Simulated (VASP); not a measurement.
The system is Ti2B3.

```
Ti B
1.0
     4.95738    0.00000    0.00000
     0.00000    3.11125    0.00000
    -0.42645    0.00000    6.35143
Ti B
4 6
Direct
  0.28299 0.00000 0.43201
  0.28302 0.00000 0.93461
  0.60912 0.50000 0.20664
  0.60917 0.50000 0.70491
  0.93580 0.00000 0.22068
  0.93758 0.00000 0.72091
  0.10504 0.50000 0.67280
  0.09095 0.50000 0.16487
  0.80141 0.00000 0.97109
  0.80492 0.00000 0.47148
```

```yaml
Program: VASP 6.6.1
Task: relaxation of cell and atoms
Functional: PBE
Potentials_or_basis: VASP PAW PBE potentials, release 64 (Ti_sv, B)
Cutoff: 600 eV
k_mesh: 4 × 6 × 4
Occupations: gaussian, width 0.1 eV
Spin: no spin polarisation
```

At the start: pressure 4.8 GPa; volume 9.80 Å³/atom.

Task: Where does the relaxation end?

Result: Over 14 steps the energy falls by 179.3 meV/atom and the volume is 9.99 Å³/atom (+2.0 %); space group Pm (No. 6, to 0.1 Å) before, P-4m2 (No. 115, to 0.1 Å).

Step by step:
| step | energy change (eV) | largest force (eV/Å) | pressure (GPa) | volume (Å³) |
| --- | --- | --- | --- | --- |
| 1 | 0.0000 | 2.0251 | 4.84 | 97.96 |
| 2 | -0.5965 | 1.2619 | -4.78 | 102.19 |
| 3 | -0.7102 | 1.3396 | -9.45 | 104.86 |
| 4 | -1.1092 | 1.3824 | -6.27 | 103.06 |
| 5 | -1.3899 | 1.3525 | 0.19 | 100.20 |
| 6 | -1.6312 | 0.9576 | 0.91 | 99.65 |
| 7 | -1.7481 | 0.4780 | 2.41 | 98.94 |
| 8 | -1.7821 | 0.2308 | -0.88 | 100.44 |
| 9 | -1.7825 | 0.2040 | -1.23 | 100.62 |
| 10 | -1.7899 | 0.0967 | -0.18 | 100.08 |
| 11 | -1.7905 | 0.0936 | 0.21 | 99.88 |
| 12 | -1.7918 | 0.0562 | 0.05 | 99.94 |
| 13 | -1.7921 | 0.0479 | -0.11 | 100.00 |
| 14 | -1.7926 | 0.0323 | 0.01 | 99.94 |

Final structure:
```yaml
crystal:
  lattice:
    - [4.84442, 0.00000, 0.15887]
    - [0.00000, 3.21594, 0.00000]
    - [-0.21001, 0.00000, 6.40771]
  atoms:
    - { symbol: Ti, position: [0.25895, 0.00000, 0.45012] }
    - { symbol: Ti, position: [0.26127, 0.00000, 0.95018] }
    - { symbol: Ti, position: [0.63212, 0.50000, 0.20045] }
    - { symbol: Ti, position: [0.63295, 0.50000, 0.69938] }
    - { symbol: B, position: [0.94574, 0.00000, 0.19931] }
    - { symbol: B, position: [0.94634, 0.00000, 0.70056] }
    - { symbol: B, position: [0.14555, 0.50000, 0.70051] }
    - { symbol: B, position: [0.14454, 0.50000, 0.19979] }
    - { symbol: B, position: [0.74718, 0.00000, 0.94986] }
    - { symbol: B, position: [0.74536, 0.00000, 0.44983] }
```

Run time: the PBE cell relaxation behind this (10 atoms in its input) took 29 min (wall time) on one MPI rank of Intel Xeon 6975P-C (Granite Rapids). Launch command: `mpirun -np 1 vasp_std > vasp.out`. The host was shared with other jobs.
